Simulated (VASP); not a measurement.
# ZnS (Cm) in VASP: notebook, part 2 of 2

VASP 6.6.1. Earlier steps stand in the parts before.

### 3 Single point, LDA

Contents of INCAR:

```
ALGO = Normal ; EDIFF = 1E-6
ENCUT = 520 ; GGA = CA
ISIF = 2 ; ISMEAR = 0
LASPH = True ; LCHARG = True
LELF = True ; LREAL = False
LVHAR = True ; LWAVE = False
NBANDS = 16 ; NELM = 60
PREC = Accurate ; SIGMA = 0.05
```

Contents of KPOINTS:

```
k-points
0
Gamma
  10 10 10
```

Contents of POSCAR:

```
ZnS
1.0
    0.0000000000      2.7046500000      2.7046500000
    2.7046500000      0.0000000000      2.7046500000
    2.7046500000      2.7046500000      0.0000000000
Zn S
1 1
Direct
    0.0000000000      0.0000000000      0.0000000000
    0.7434639715      0.7500000000      0.7500000000
```

Potentials or basis: VASP PAW LDA potentials, release 64 (Zn, S).

Command:

```
$ cat potpaw_LDA.64/Zn/POTCAR potpaw_LDA.64/S/POTCAR > POTCAR
$ mpirun -np 1 vasp_std > vasp.out
```

OUTCAR:

```text
EDIFF = 1E-6
   ENCUT = 520
   GGA = CA
   ISIF = 2
   ISMEAR = 0
   LASPH = True
   LREAL = False
   NELM = 60
   PREC = Accurate

 ion  position               nearest neighbor table
   1  0.000  0.000  0.000-   2 2.32   2 2.34   2 2.34   2 2.36
   2  0.743  0.750  0.750-   1 2.32   1 2.34   1 2.34   1 2.36

  LATTYP: Found a face centered cubic cell.
 ALAT       =     5.4093000000

  Lattice vectors:

 A1 = (   0.0000000000,   2.7046500000,   2.7046500000)
 A2 = (   2.7046500000,   0.0000000000,   2.7046500000)
 A3 = (   2.7046500000,   2.7046500000,   0.0000000000)

Analysis of symmetry for initial positions (statically):
=====================================================================
 Subroutine PRICEL returns:
 Original cell was already a primitive cell.

 Routine SETGRP: Setting up the symmetry group for a
 face centered cubic supercell.

 Subroutine GETGRP returns: Found  2 space group operations
 (whereof  2 operations were pure point group operations)
 out of a pool of 48 trial point group operations.

The static configuration has the point symmetry C_1h.

[... 157 lines left out ...]

  energy without entropy =       -8.17219130  energy(sigma->0) =       -8.17219130

 E-fermi :   2.1413     XC(G=0): -10.0257

 val. band max:        1.9201679611   @ k =   0.0000   0.0000   0.0000
 cond. band min:       3.7736870386   @ k =   0.0000   0.0000   0.0000
 fundamental gap:      1.8535190775
 Fermi energy:         2.1412521348

 k-point     1 :       0.0000    0.0000    0.0000
  band No.  band energies     occupation
      1     -11.1914      2.00000
      2      -4.6068      2.00000
      3      -4.5888      2.00000
      4      -4.5707      2.00000
      5      -4.1108      2.00000
      6      -4.1107      2.00000
[... 433 lines left out ...]
      3      -4.5277      2.00000
      4      -4.5223      2.00000
      5      -4.1307      2.00000
      6      -4.0982      2.00000
[... 8 lines left out ...]
     15      13.5973      0.00000
     16      15.0472      0.00000

 [... further k-points ...]

------------------------ aborting loop because EDIFF is reached ----------------------------------------

  FORCE on cell =-STRESS in cart. coord.  units (eV):
  Direction    XX          YY          ZZ          XY          YZ          ZX
  --------------------------------------------------------------------------------------
  -------------------------------------------------------------------------------------
  Total       -1.1138746     -1.1161191     -1.1161191     -0.0790036      0.0064125     -0.0790036
  in kB      -45.1007418    -45.1916203    -45.1916203     -3.1988536      0.2596413     -3.1988527
  external PRESSURE =     -45.1613275 kB  Pullay stress =       0.0000000 kB

 VOLUME and BASIS-vectors are now :
 -----------------------------------------------------------------------------
  energy-cutoff  :      520.00
  volume of cell :       39.57
      direct lattice vectors                 reciprocal lattice vectors
     0.000000000  2.704650000  2.704650000    -0.184866803  0.184866803  0.184866803
     2.704650000  0.000000000  2.704650000     0.184866803 -0.184866803  0.184866803
     2.704650000  2.704650000  0.000000000     0.184866803  0.184866803 -0.184866803

 POSITION                                       TOTAL-FORCE (eV/Angst)
 -----------------------------------------------------------------------------------
      0.00000      0.00000      0.00000         0.006742     -0.095556     -0.095556
      4.05697      4.03930      4.03930        -0.006742      0.095556      0.095556
 -----------------------------------------------------------------------------------
    total drift:                               -0.000010     -0.000059     -0.000059

  FREE ENERGIE OF THE ION-ELECTRON SYSTEM (eV)
  ---------------------------------------------------
  free  energy   TOTEN  =        -8.1721913006 eV

  energy  without entropy=       -8.1721913006  energy(sigma->0) =       -8.17219130
```

OSZICAR:

```text
N       E                     dE             d eps       ncg     rms          rms(c)
DAV:   1     0.871333455028E+02    0.87133E+02   -0.89283E+03  9072   0.136E+03
DAV:   2    -0.285816114335E+01   -0.89992E+02   -0.84175E+02 10248   0.258E+02
DAV:   3    -0.853818773995E+01   -0.56800E+01   -0.56557E+01 11240   0.637E+01
DAV:   4    -0.859809631149E+01   -0.59909E-01   -0.59895E-01 11088   0.675E+00
DAV:   5    -0.859881735797E+01   -0.72105E-03   -0.72103E-03 11520   0.710E-01    0.680E+00
DAV:   6    -0.820598252196E+01    0.39283E+00   -0.73662E-01 13896   0.305E+01    0.530E+00
DAV:   7    -0.817877605733E+01    0.27206E-01   -0.21218E-01 11456   0.459E+00    0.254E+00
DAV:   8    -0.817266805081E+01    0.61080E-02   -0.46850E-03 13272   0.102E+00    0.548E-01
DAV:   9    -0.817217876207E+01    0.48929E-03   -0.99136E-04 10760   0.241E-01    0.885E-02
DAV:  10    -0.817219288435E+01   -0.14122E-04   -0.68866E-05 11224   0.635E-02    0.109E-02
DAV:  11    -0.817219120371E+01    0.16806E-05   -0.43011E-06 13280   0.384E-02    0.320E-03
DAV:  12    -0.817219130055E+01   -0.96847E-07   -0.79621E-07  6224   0.650E-03
   1 F= -.81721913E+01 E0= -.81721913E+01  d E =-.925326E-13
```

stdout:

```text
POSCAR found type information on POSCAR ZnS
 POSCAR found :  2 types and       2 ions
 scaLAPACK will be used
 LDA part: xc-table for (Slater(with rela. corr.)+CA(PZ))
 , standard interpolation
 POSCAR, INCAR and KPOINTS ok, starting setup
 FFT: planning ... GRIDC
 FFT: planning ... GRID_SOFT
 FFT: planning ... GRID
 WAVECAR not read
 entering main loop
```

It took 54 s on 1 thread of Intel Xeon 6975P-C (Granite Rapids), shared host; peak memory 0.27 GiB.

Results:

```yaml
Free_energy: -8.1722 eV
Pressure: -4.5 GPa
Largest_force: 0.135 eV/Å
Band_gap_on_the_k_mesh: 1.85 eV
```

Forces in eV/Å, atoms in the order of the input:
```
Zn   0.007 -0.096 -0.096
S   -0.007  0.096  0.096
```

Levels at points of the mesh, in eV from the valence-band top:
| k point | band 5 | band 6 | band 7 | band 8 | band 9 | band 10 | band 11 | band 12 | band 13 | band 14 |
| --- | --- | --- | --- | --- | --- | --- | --- | --- | --- | --- |
| (0.00, 0.00, 0.00) | -6.03 | -6.03 | -0.05 | -0.02 | 0.00 | 1.85 | 6.22 | 6.23 | 6.25 | 11.47 |
| (0.50, 0.00, 0.00) | -6.00 | -5.83 | -5.43 | -0.93 | -0.88 | 3.12 | 6.75 | 6.84 | 8.61 | 11.80 |
| (0.00, 0.50, 0.00) | -6.00 | -5.82 | -5.38 | -0.94 | -0.85 | 3.08 | 6.70 | 6.85 | 8.59 | 11.82 |
| (0.50, 0.50, 0.50) | -6.00 | -5.82 | -5.33 | -0.91 | -0.86 | 3.05 | 6.70 | 6.79 | 8.57 | 11.83 |
| (0.50, 0.50, 0.00) | -5.96 | -5.81 | -4.68 | -2.27 | -2.25 | 3.17 | 3.88 | 10.67 | 11.71 | 11.76 |
| (0.00, 0.50, 0.50) | -5.96 | -5.81 | -4.68 | -2.26 | -2.26 | 3.17 | 3.88 | 10.67 | 11.73 | 11.74 |

Caveat: the cell differs from its parent crystal (all S atoms moved +0.025 Å, as atom 2 towards its neighbour atom 2 (S) at 3.825 Å); the cell stands under tension.

### 4 Single point, LDA

Contents of INCAR:

```
SYSTEM = ZnS
PREC = Accurate
ENCUT = 520
EDIFF = 1E-7
ISMEAR = 0
SIGMA = 0.05
LREAL = .False.
LASPH = .True.
NELM = 100
ALGO = Normal
ISIF = 2
LWAVE = .False.
LCHARG = .True.
GGA = CA
LELF = .True.
LVHAR = .True.
NBANDS = 16
```

Contents of KPOINTS:

```
Automatic mesh
0
Gamma
  10 10 10
  0 0 0
```

Edit POSCAR of step 3 so:

```diff
@@ -9,2 +9,2 @@
     0.0000000000      0.0000000000      0.0000000000
-    0.7434639715      0.7500000000      0.7500000000
+    0.7271239002      0.7500000000      0.7500000000
```

Command:

```
$ cat potpaw_LDA.64/Zn/POTCAR potpaw_LDA.64/S/POTCAR > POTCAR
$ mpirun -np 1 vasp_std > vasp.out
```

Wall time 55 s (1 thread of Intel Xeon 6975P-C (Granite Rapids), shared host); peak memory 0.28 GiB.

Results (log left out):

```
Free energy            : -8.1531 eV
Pressure               : -4.3 GPa
Largest force          : 0.486 eV/Å
Band gap on the k mesh : 1.81 eV
```

Forces on the atoms (eV/Å):
```
Zn   0.083 -0.339 -0.339
S   -0.083  0.339  0.339
```

Stress tensor (GPa, compression positive):
```
-4.22 -1.14 -1.14
-1.14 -4.33  0.31
-1.14  0.31 -4.33
```

Levels at points of the mesh, in eV from the valence-band top:
| k point | band 7 | band 8 | band 9 | band 10 | band 11 | band 12 |
| --- | --- | --- | --- | --- | --- | --- |
| (0.00, 0.00, 0.00) | -0.17 | -0.06 | 0.00 | 1.81 | 6.16 | 6.17 |
| (0.50, 0.00, 0.00) | -5.60 | -1.06 | -0.89 | 3.15 | 6.67 | 6.97 |
| (0.00, 0.50, 0.00) | -5.42 | -1.09 | -0.79 | 3.04 | 6.47 | 6.99 |
| (0.50, 0.50, 0.50) | -5.24 | -1.00 | -0.82 | 2.93 | 6.48 | 6.79 |
| (0.50, 0.50, 0.00) | -4.72 | -2.33 | -2.27 | 3.10 | 3.85 | 10.62 |
| (0.00, 0.50, 0.50) | -4.73 | -2.31 | -2.28 | 3.11 | 3.82 | 10.62 |

Caveat: the cell differs from its parent crystal (all S atoms moved +0.087 Å, as atom 2 towards its neighbour atom 2 (S) at 3.825 Å); the cell stands under tension.

### 5 Single point, LDA

Contents of INCAR:

```
SYSTEM = ZnS
ALGO = Normal
EDIFF = 1E-6
ENCUT = 520
GGA = CA
ISIF = 2
ISMEAR = 0
LASPH = .TRUE.
LCHARG = .TRUE.
LELF = .TRUE.
LREAL = .FALSE.
LVHAR = .TRUE.
LWAVE = .FALSE.
NBANDS = 16
NELM = 80
PREC = Accurate
SIGMA = 0.05
```

Contents of KPOINTS:

```
k-points
0
G
  10 10 10
  0 0 0
```

Edit POSCAR of step 4 so:

```diff
@@ -9,2 +9,2 @@
     0.0000000000      0.0000000000      0.0000000000
-    0.7271239002      0.7500000000      0.7500000000
+    0.7336599287      0.7500000000      0.7500000000
```

Command:

```
$ cat potpaw_LDA.64/Zn/POTCAR potpaw_LDA.64/S/POTCAR > POTCAR
$ mpirun -np 1 vasp_std > vasp.out
```

Run time: 53 s. Hardware: 1 thread of Intel Xeon 6975P-C (Granite Rapids), shared host; peak memory 0.27 GiB.

The run converged. Its results:

```yaml
Free_energy: -8.1633 eV
Pressure: -4.4 GPa
Largest_force: 0.343 eV/Å
Band_gap_on_the_k_mesh: 1.83 eV
```

Forces on the atoms (eV/Å):
```
Zn   0.042 -0.240 -0.240
S   -0.042  0.240  0.240
```

Stress tensor (GPa, compression positive):
```
-4.37 -0.81 -0.81
-0.81 -4.43  0.16
-0.81  0.16 -4.43
```

Levels at points of the mesh, in eV from the valence-band top:
```
           k point  band 7  band 8  band 9  band 10  band 11  band 12
(0.00, 0.00, 0.00)   -0.12   -0.05    0.00     1.83     6.18     6.20
(0.50, 0.00, 0.00)   -5.54   -1.01   -0.89     3.13     6.70     6.91
(0.00, 0.50, 0.00)   -5.41   -1.03   -0.82     3.05     6.56     6.93
(0.50, 0.50, 0.50)   -5.28   -0.97   -0.84     2.98     6.57     6.78
(0.50, 0.50, 0.00)   -4.70   -2.31   -2.27     3.13     3.86    10.64
(0.00, 0.50, 0.50)   -4.71   -2.29   -2.27     3.14     3.85    10.64
```

Caveat: the cell differs from its parent crystal (all S atoms moved +0.062 Å, as atom 2 towards its neighbour atom 2 (S) at 3.825 Å); the cell stands under tension.

### 6 Summary

```csv
cell,gap on the mesh (eV),pressure (GPa),largest force (eV/Å)
"as given, atomic positions A",1.83,-4.5,0.27
"as given, atomic positions B",1.85,-4.5,0.14
"as given, atomic positions C",1.81,-4.3,0.49
"as given, atomic positions D",1.83,-4.4,0.34
```

Alike in all rows: task single point; level LDA; potentials or basis VASP PAW LDA potentials, release 64 (Zn, S); no spin polarisation; k mesh 10 × 10 × 10; cutoff (eV) 520; smearing gaussian 0.05 eV.

Caveats: the cell stands under tension.

Total energies depend on the potentials used, so only differences within one code and one set of settings carry meaning.
